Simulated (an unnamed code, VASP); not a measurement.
One calculation of MgTl, two programs

```
Mg Tl
1.0
     3.68283    0.00000    0.00000
     0.00000    3.68283    0.00000
     0.00000    0.00000    3.68283
Mg Tl
1 1
Direct
  0.00000 0.00000 0.00000
  0.50000 0.50000 0.50000
```

Change from the starting cell: volume scaled by 1.04, crystal datasets.

Alike in both runs: task electric field gradients; functional LDA; k mesh 9 × 9 × 9; occupations fermi-dirac, width 0.05 eV; no spin polarisation.

|  | VASP | unnamed code |
| --- | --- | --- |
| version | VASP 6.6.1 | unnamed code |
| potentials or method | VASP PAW LDA potentials, release 64 (Mg, Tl_d), cutoff 520 eV | all-electron PAW with datasets made for the crystal, scalar-relativistic |

|  | VASP | unnamed code | unnamed code less VASP |
| --- | --- | --- | --- |
| pressure (GPa) | -3.9 | -3.6 | +0.27 |

LDA's correlation is that of Perdew and Zunger in VASP and of Perdew and Wang (1992) in the unnamed code. The unnamed code ran all-electron here, and VASP with PAW potentials.

Spin-orbit coupling is off throughout.

How long it took:

- unnamed code: 4 s of wall time on 1 thread of an Intel Xeon Platinum 8488C (Sapphire Rapids), started by `dft run input.yaml --threads 1 --pin off --max-ram 3072MiB --backend cpu --events-out ev --progress --plain --runs-dir out`.

Each run was timed once on a host shared with other jobs, which can slow it. A time includes anything else that the run computed. The unnamed code was a development build. These times show the scale of the cost.
